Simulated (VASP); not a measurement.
# TiTe in VASP: a series of runs

Aim: see how the results for TiTe move with the level of theory and the settings. Levels: r2SCAN+D3(BJ), r2SCAN+rVV10, PBE. Tasks: single point.

Everything below comes from runs of VASP 6.6.1. Logs are shortened: lines on timing, memory, paths and dates and some standing lists are left out, and cuts for length are marked.

## 1. The cell of the first run

The structure is cubic, space group F-43m (No. 216). The conventional cell has a = 6.621 Å, b = 6.621 Å, c = 6.621 Å, α = 90.00°, β = 90.00°, γ = 90.00°. Ti (site symmetry -43m) has 4 Te at 2.87 Å within 3.8 Å. Within 3.8 Å of Te (site symmetry -43m) lie 4 Ti at 2.87 Å.

## 2. Single point, r2SCAN+D3(BJ)

POSCAR

```
TiTe
1.0
    0.0000000000      3.3105989600      3.3105989600
    3.3105989600      0.0000000000      3.3105989600
    3.3105989600      3.3105989600      0.0000000000
Ti Te
1 1
Direct
    0.0000000000      0.0000000000      0.0000000000
    0.2500000000      0.2500000000      0.2500000000
```

INCAR.step1

```
SYSTEM = TiTe
PREC = Accurate ; ENCUT = 550
ISMEAR = -1 ; SIGMA = 0.05
LREAL = .FALSE. ; LASPH = .TRUE.
NELM = 120 ; NBANDS = 16
GGA = PE ; ALGO = Normal
EDIFF = 1E-5 ; LWAVE = .TRUE.
LCHARG = .FALSE. ; GGA_COMPAT = .FALSE.
```

INCAR.step2

```
SYSTEM = TiTe
PREC = Accurate ; ENCUT = 550
EDIFF = 1E-6 ; ISMEAR = -1
SIGMA = 0.05 ; LREAL = .FALSE.
LASPH = .TRUE. ; NELM = 120
ALGO = Normal ; ISIF = 2
LWAVE = .FALSE. ; LCHARG = .FALSE.
METAGGA = R2SCAN ; LMIXTAU = .TRUE.
IVDW = 12 ; VDW_S6 = 1.0
VDW_S8 = 0.78981345 ; VDW_A1 = 0.49484001
VDW_A2 = 5.73083694 ; NBANDS = 16
ISTART = 1 ; GGA_COMPAT = .FALSE.
```

KPOINTS

```
regular mesh
0
G
  7 7 7
  0 0 0
```

Potentials or basis: VASP PAW PBE potentials, release 64 (Ti_sv, Te).

On the command line:

```sh
cat potpaw_PBE.64/Ti_sv/POTCAR potpaw_PBE.64/Te/POTCAR > POTCAR
cp INCAR.step1 INCAR
mpirun -np 1 vasp_std > vasp.out
cp INCAR.step2 INCAR
mpirun -np 1 vasp_std > vasp.out
```

OUTCAR:

```text
SYSTEM = TiTe
   PREC = Accurate
   ENCUT = 550
   EDIFF = 1E-6
   ISMEAR = -1
   LREAL = .FALSE.
   LASPH = .TRUE.
   NELM = 120
   ISIF = 2
   METAGGA = R2SCAN
   IVDW = 12
   ISTART = 1
 IVDW          = 12

 ion  position               nearest neighbor table
   1  0.000  0.000  0.000-   2 2.87   2 2.87   2 2.87   2 2.87
   2  0.250  0.250  0.250-   1 2.87   1 2.87   1 2.87   1 2.87

  LATTYP: Found a face centered cubic cell.
 ALAT       =     6.6211979200

  Lattice vectors:

 A1 = (   0.0000000000,   3.3105989600,   3.3105989600)
 A2 = (   3.3105989600,   0.0000000000,   3.3105989600)
 A3 = (   3.3105989600,   3.3105989600,   0.0000000000)

Analysis of symmetry for initial positions (statically):
=====================================================================
 Subroutine PRICEL returns:
 Original cell was already a primitive cell.

 Routine SETGRP: Setting up the symmetry group for a
 face centered cubic supercell.

 Subroutine GETGRP returns: Found 24 space group operations
 (whereof 24 operations were pure point group operations)
 out of a pool of 48 trial point group operations.

The static configuration has the point symmetry T_d .

Analysis of symmetry for dynamics (positions and initial velocities):
=====================================================================
 Subroutine PRICEL returns:
 Original cell was already a primitive cell.

 Routine SETGRP: Setting up the symmetry group for a
 face centered cubic supercell.

 Subroutine GETGRP returns: Found 24 space group operations
 (whereof 24 operations were pure point group operations)
 out of a pool of 48 trial point group operations.

The dynamic configuration has the point symmetry T_d .

 Subroutine INISYM returns: Found 24 space group operations
 (whereof 24 operations are pure point group operations),
 and found     1 'primitive' translations

----------------------------------------------------------------------------------------

                                     Primitive cell

  volume of cell :      72.5688

  direct lattice vectors                    reciprocal lattice vectors
[... 74 lines left out ...]
   ISTART =      1    job   : 0-new  1-cont  2-samecut
   ICHARG =      0    charge: 1-file 2-atom 10-const
   ISPIN  =      1    spin polarized calculation?
   LNONCOLLINEAR =      F non collinear calculations
   LSORBIT =      F    spin-orbit coupling
   LASPH  =      T    aspherical Exc in radial PAW
   ENCUT  =  550.0 eV  40.42 Ry    6.36 a.u.   8.95  8.95  8.95*2*pi/ulx,y,z
   NELM   =    120;   NELMIN=  2; NELMDL=  0     # of ELM steps
   EDIFF  = 0.1E-05   stopping-criterion for ELM
   LREAL  =      F    real-space projection
   EDIFFG = 0.1E-04   stopping-criterion for IOM
   NSW    =      0    number of steps for IOM
   IBRION =     -1    ionic relax: 0-MD 1-quasi-New 2-CG
   NFREE  =      0    steps in history (QN), initial steepest desc. (CG)
   ISIF   =      2    stress and relaxation
   ISYM   =      2    0-nonsym 1-usesym 2-fastsym
   POTIM  = 0.5000    time-step for ionic-motion
   TEBEG  =    0.0;   TEEND  =   0.0 temperature during run
   PSTRESS=    0.0 pullay stress
   NELECT =      18.0000    total number of electrons
   NUPDOWN=      -1.0000    fix difference up-down
   EMIN   =  10.00;   EMAX   =-10.00  energy-range for DOS
   EFERMI =   0.00;   METHOD = LEGACY
   ISMEAR =    -1;   SIGMA  =   0.05  broadening in eV -4-tet -1-fermi 0-gaus
   EFERMI_NEDOS =   21; number of points for ismear=-14 and -15
   IALGO  =     38    algorithm
   IMIX   =      4    mixing-type and parameters
     AMIX     =   0.40;   BMIX     =  1.00
     AMIX_MAG =   1.60;   BMIX_MAG =  1.00
  volume/ion in A,a.u.               =      36.28       244.86
  Fermi-wavevector in a.u.,A,eV,Ry     =   1.028606  1.943784 14.395379  1.058030
  Thomas-Fermi vector in A             =   2.162611
   LORBIT       =      0    0 simple, 1 ext, 2 COOP (PROOUT), +10 PAW based schemes
   METAGGA = R2SCAN    functional components
   LHFCALC =     F    Hartree Fock is set to
   AEXX    =    0.0000 exact exchange contribution
   IVDW    =    12    specifies the selected vdW correction
   LEPSILON=     F    determine dielectric tensor
   LRPA    =     F    only Hartree local field effects (RPA)
 non-spin polarized calculation
  energy-cutoff  :      550.00
  volume of cell :       72.57
 maximum number of plane-waves:      2141
   NGX = 17   NGY = 17   NGZ = 17

 number of electron      17.9999997 magnetization

 Free energy of the ion-electron system (eV)
  ---------------------------------------------------
  ext. energy  EPLUGINS =         0.00000000
  ---------------------------------------------------
  free energy    TOTEN  =       -38.36548172 eV

  energy without entropy =      -38.31223313  energy(sigma->0) =      -38.33885742

 E-fermi :   4.3835     XC(G=0):  -8.6920

 val. band max:        4.3818353055   @ k =  -0.4286   0.4286   0.1429
 cond. band min:       4.3839832795   @ k =  -0.2857   0.1429   0.0000
 fundamental gap:      0.0021479740
 Fermi energy:         4.3835332612

 k-point     1 :       0.0000    0.0000    0.0000
  band No.  band energies     occupation
      1     -55.9660      2.00000
      2     -31.1926      2.00000
      3     -31.1926      2.00000
      4     -31.1926      2.00000
      5      -8.1479      2.00000
      6       1.0658      2.00000
[... 357 lines left out ...]
      3     -31.1952      2.00000
      4     -31.1943      2.00000
      5      -7.5712      2.00000
      6       0.0550      2.00000
[... 8 lines left out ...]
     15       9.5765      0.00000
     16      10.3284      0.00000

------------------------ aborting loop because EDIFF is reached ----------------------------------------

 Edisp (eV)   -0.32342

 E8    (eV) :    -0.1206

  FORCE on cell =-STRESS in cart. coord.  units (eV):
  Direction    XX          YY          ZZ          XY          YZ          ZX
  --------------------------------------------------------------------------------------
  -------------------------------------------------------------------------------------
  Total      -3.53178    -3.53178    -3.53178     0.00000     0.00000     0.00000
  in kB     -77.97495   -77.97495   -77.97495     0.00000     0.00000     0.00000
  external pressure =      -77.97 kB  Pullay stress =        0.00 kB

 VOLUME and BASIS-vectors are now :
 -----------------------------------------------------------------------------
  energy-cutoff  :      550.00
  volume of cell :       72.57
      direct lattice vectors                 reciprocal lattice vectors
     0.000000000  3.310598960  3.310598960    -0.151030072  0.151030072  0.151030072
     3.310598960  0.000000000  3.310598960     0.151030072 -0.151030072  0.151030072
     3.310598960  3.310598960  0.000000000     0.151030072  0.151030072 -0.151030072

 POSITION                                       TOTAL-FORCE (eV/Angst)
 -----------------------------------------------------------------------------------
      0.00000      0.00000      0.00000         0.000000      0.000000      0.000000
      1.65530      1.65530      1.65530        -0.000000     -0.000000     -0.000000
 -----------------------------------------------------------------------------------
    total drift:                                0.000000      0.000000      0.000000

  FREE ENERGIE OF THE ION-ELECTRON SYSTEM (eV)
  ---------------------------------------------------
  free  energy   TOTEN  =       -38.6888997437 eV

  energy  without entropy=      -38.6356511483  energy(sigma->0) =      -38.66227545
```

OSZICAR.step1:

```text
N       E                     dE             d eps       ncg     rms          rms(c)
DAV:   1     0.132114398333E+03    0.13211E+03   -0.85276E+03   640   0.108E+03
DAV:   2    -0.149127661198E+01   -0.13361E+03   -0.12942E+03   680   0.282E+02
DAV:   3    -0.120685251738E+02   -0.10577E+02   -0.10424E+02  1120   0.760E+01
DAV:   4    -0.123487600509E+02   -0.28023E+00   -0.27922E+00   728   0.119E+01
DAV:   5    -0.123600201201E+02   -0.11260E-01   -0.11258E-01  1032   0.211E+00    0.768E+00
DAV:   6    -0.111850243214E+02    0.11750E+01   -0.15245E+01   832   0.272E+01    0.486E+00
DAV:   7    -0.108393264587E+02    0.34570E+00   -0.21079E+00   752   0.135E+01    0.194E+00
DAV:   8    -0.108442913223E+02   -0.49649E-02   -0.18052E-01   792   0.307E+00    0.764E-01
DAV:   9    -0.108315288792E+02    0.12762E-01   -0.43085E-02   712   0.187E+00    0.224E-01
DAV:  10    -0.108314334848E+02    0.95394E-04   -0.22415E-03   840   0.278E-01    0.171E-01
DAV:  11    -0.108314704613E+02   -0.36976E-04   -0.88718E-05   776   0.864E-02    0.860E-02
DAV:  12    -0.108314660419E+02    0.44194E-05   -0.11034E-04   824   0.734E-02    0.879E-03
DAV:  13    -0.108314674923E+02   -0.14504E-05   -0.44807E-06   544   0.157E-02
   1 F= -.10831467E+02 E0= -.10801443E+02  d E =-.600497E-01
```

Wall time 98 s (1 thread of Intel Xeon (Emerald Rapids), shared host); peak memory 0.23 GiB.

Results:

* Free energy: -38.6889 eV
* Pressure: -7.8 GPa
* Band gap on the k mesh: zero (bands 9 and 10 overlap by 0.21 eV)
* Dispersion energy per atom: -0.162 eV

Caveat: three body term missing; the cell stands under tension; the PAW data sets were made with another functional, which shifts forces and pressure a little; spin-orbit coupling is left out, which moves the levels of the heavy elements.

## 3. Single point, r2SCAN+rVV10

This run uses another cell than the first one, of 29.80 Å³/atom.

POSCAR

```
TiTe
1.0
    0.0000000000      3.1002931308      3.1002931308
    3.1002931308      0.0000000000      3.1002931308
    3.1002931308      3.1002931308      0.0000000000
Ti Te
1 1
Direct
    0.0000000000      0.0000000000      0.0000000000
    0.2500000000      0.2500000000      0.2500000000
```

INCAR.step1

```
SYSTEM = TiTe
PREC = Accurate ; ENCUT = 550
ISMEAR = -1 ; SIGMA = 0.05
LREAL = .False. ; LASPH = .True.
NELM = 120 ; NBANDS = 16
GGA = PE ; ALGO = Normal
EDIFF = 1E-5 ; LWAVE = .True.
LCHARG = .False. ; GGA_COMPAT = .False.
```

INCAR.step2

```
SYSTEM = TiTe
PREC = Accurate ; ENCUT = 550
EDIFF = 1E-6 ; ISMEAR = -1
SIGMA = 0.05 ; LREAL = .False.
LASPH = .True. ; NELM = 120
ALGO = Normal ; ISIF = 2
LWAVE = .False. ; LCHARG = .False.
METAGGA = R2SCAN ; LMIXTAU = .True.
LUSE_VDW = .True. ; IVDW_NL = 2
BPARAM = 11.95 ; CPARAM = 0.0093
NBANDS = 16 ; ISTART = 1
GGA_COMPAT = .False.
```

KPOINTS

```
regular mesh
0
Gamma
  7 7 7
  0 0 0
```

Potentials or basis: VASP PAW PBE potentials, release 64 (Ti_sv, Te).

On the command line:

```sh
cat potpaw_PBE.64/Ti_sv/POTCAR potpaw_PBE.64/Te/POTCAR > POTCAR
cp INCAR.step1 INCAR
mpirun -np 1 vasp_std > vasp.out
cp INCAR.step2 INCAR
mpirun -np 1 vasp_std > vasp.out
```

OUTCAR:

```text
SYSTEM = TiTe
   PREC = Accurate
   ENCUT = 550
   EDIFF = 1E-6
   ISMEAR = -1
   LREAL = .False.
   LASPH = .True.
   NELM = 120
   ISIF = 2
   METAGGA = R2SCAN
   IVDW_NL = 2
   BPARAM = 11.95
   ISTART = 1

 ion  position               nearest neighbor table
   1  0.000  0.000  0.000-   2 2.68   2 2.68   2 2.68   2 2.68
   2  0.250  0.250  0.250-   1 2.68   1 2.68   1 2.68   1 2.68

  LATTYP: Found a face centered cubic cell.
 ALAT       =     6.2005862616

  Lattice vectors:

 A1 = (   0.0000000000,   3.1002931308,   3.1002931308)
 A2 = (   3.1002931308,   0.0000000000,   3.1002931308)
 A3 = (   3.1002931308,   3.1002931308,   0.0000000000)

Analysis of symmetry for initial positions (statically):
=====================================================================
 Subroutine PRICEL returns:
 Original cell was already a primitive cell.

 Routine SETGRP: Setting up the symmetry group for a
 face centered cubic supercell.

 Subroutine GETGRP returns: Found 24 space group operations
 (whereof 24 operations were pure point group operations)
 out of a pool of 48 trial point group operations.

The static configuration has the point symmetry T_d .

Analysis of symmetry for dynamics (positions and initial velocities):
=====================================================================
 Subroutine PRICEL returns:
 Original cell was already a primitive cell.

 Routine SETGRP: Setting up the symmetry group for a
 face centered cubic supercell.

 Subroutine GETGRP returns: Found 24 space group operations
 (whereof 24 operations were pure point group operations)
 out of a pool of 48 trial point group operations.

The dynamic configuration has the point symmetry T_d .

 Subroutine INISYM returns: Found 24 space group operations
 (whereof 24 operations are pure point group operations),
 and found     1 'primitive' translations

[... 108 lines left out ...]
     AMIX     =   0.40;   BMIX     =  1.00
     AMIX_MAG =   1.60;   BMIX_MAG =  1.00
  volume/ion in A,a.u.               =      29.80       201.10
  Fermi-wavevector in a.u.,A,eV,Ry     =   1.098381  2.075639 16.414616  1.206440
  Thomas-Fermi vector in A             =   2.234757
   LORBIT       =      0    0 simple, 1 ext, 2 COOP (PROOUT), +10 PAW based schemes
   METAGGA = R2SCAN    functional components
   LHFCALC =     F    Hartree Fock is set to
   AEXX    =    0.0000 exact exchange contribution
   IVDW_NL    =     2    kernel type
   BPARAM     =11.9500
   IVDW    =     0    specifies the selected vdW correction
   LEPSILON=     F    determine dielectric tensor
   LRPA    =     F    only Hartree local field effects (RPA)
 non-spin polarized calculation
  energy-cutoff  :      550.00
  volume of cell :       59.60
 maximum number of plane-waves:      1807
 NGX is ok and might be reduce to    36
   NGX = 17   NGY = 17   NGZ = 17

 number of electron      18.0000000 magnetization

 Free energy of the ion-electron system (eV)
  ---------------------------------------------------
  ext. energy  EPLUGINS =         0.00000000
  ---------------------------------------------------
  free energy    TOTEN  =       -38.17490205 eV

  energy without entropy =      -38.13394207  energy(sigma->0) =      -38.15442206

 E-fermi :   6.0069     XC(G=0):  -9.6113

 val. band max:        6.0063716613   @ k =  -0.2857   0.2857   0.0000
 cond. band min:       6.0073203728   @ k =  -0.2857   0.4286   0.1429
 fundamental gap:      0.0009487115
 Fermi energy:         6.0069018529

 k-point     1 :       0.0000    0.0000    0.0000
  band No.  band energies     occupation
      1     -54.0527      2.00000
      2     -29.3070      2.00000
      3     -29.3070      2.00000
      4     -29.3070      2.00000
      5      -7.1623      2.00000
      6       2.3460      2.00000
[... 357 lines left out ...]
      3     -29.3145      2.00000
      4     -29.3120      2.00000
      5      -6.2494      2.00000
      6       1.2082      2.00000
[... 8 lines left out ...]
     15      12.2326      0.00000
     16      13.0230      0.00000

------------------------ aborting loop because EDIFF is reached ----------------------------------------

  FORCE on cell =-STRESS in cart. coord.  units (eV):
  Direction    XX          YY          ZZ          XY          YZ          ZX
  --------------------------------------------------------------------------------------
  -------------------------------------------------------------------------------------
  Total        0.0797669      0.0797669      0.0797669      0.0000000     -0.0000000      0.0000000
  in kB        2.1443472      2.1443472      2.1443472      0.0000000     -0.0000000      0.0000000
  external PRESSURE =       2.1443472 kB  Pullay stress =       0.0000000 kB

 VOLUME and BASIS-vectors are now :
 -----------------------------------------------------------------------------
  energy-cutoff  :      550.00
  volume of cell :       59.60
      direct lattice vectors                 reciprocal lattice vectors
     0.000000000  3.100293131  3.100293131    -0.161275073  0.161275073  0.161275073
     3.100293131  0.000000000  3.100293131     0.161275073 -0.161275073  0.161275073
     3.100293131  3.100293131  0.000000000     0.161275073  0.161275073 -0.161275073

 POSITION                                       TOTAL-FORCE (eV/Angst)
 -----------------------------------------------------------------------------------
      0.00000      0.00000      0.00000        -0.000000     -0.000000     -0.000000
      1.55015      1.55015      1.55015         0.000000      0.000000      0.000000
 -----------------------------------------------------------------------------------
    total drift:                                0.000000      0.000000      0.000000

  FREE ENERGIE OF THE ION-ELECTRON SYSTEM (eV)
  ---------------------------------------------------
  free  energy   TOTEN  =       -38.1749020505 eV

  energy  without entropy=      -38.1339420671  energy(sigma->0) =      -38.15442206
```

OUTCAR.step1:

```text
SYSTEM = TiTe
   PREC = Accurate
   ENCUT = 550
   ISMEAR = -1
   LREAL = .False.
   LASPH = .True.
[... 594 lines left out ...]
      0.00000      0.00000      0.00000        -0.000000     -0.000000     -0.000000
      1.55015      1.55015      1.55015         0.000000      0.000000      0.000000
 -----------------------------------------------------------------------------------
    total drift:                                0.000000      0.000000      0.000000

  FREE ENERGIE OF THE ION-ELECTRON SYSTEM (eV)
  ---------------------------------------------------
  free  energy   TOTEN  =       -11.0827911560 eV

  energy  without entropy=      -11.0385139278  energy(sigma->0) =      -11.06065254
```

Run time: 4.4 min. Hardware: 1 thread of Intel Xeon (Emerald Rapids), shared host; peak memory 0.4 GiB.

What came out:

| Item | Value |
| --- | --- |
| Free energy | -38.1749 eV |
| Pressure | 0.2 GPa |
| Band gap on the k mesh | zero (bands 9 and 10 overlap by 0.26 eV) |

Caveat: the PAW data sets were made with another functional, which shifts forces and pressure a little; spin-orbit coupling is left out, which moves the levels of the heavy elements.

[end of part 1 of 2]

The gap in the log of VASP goes by the Fermi energy; the results here count the filled bands.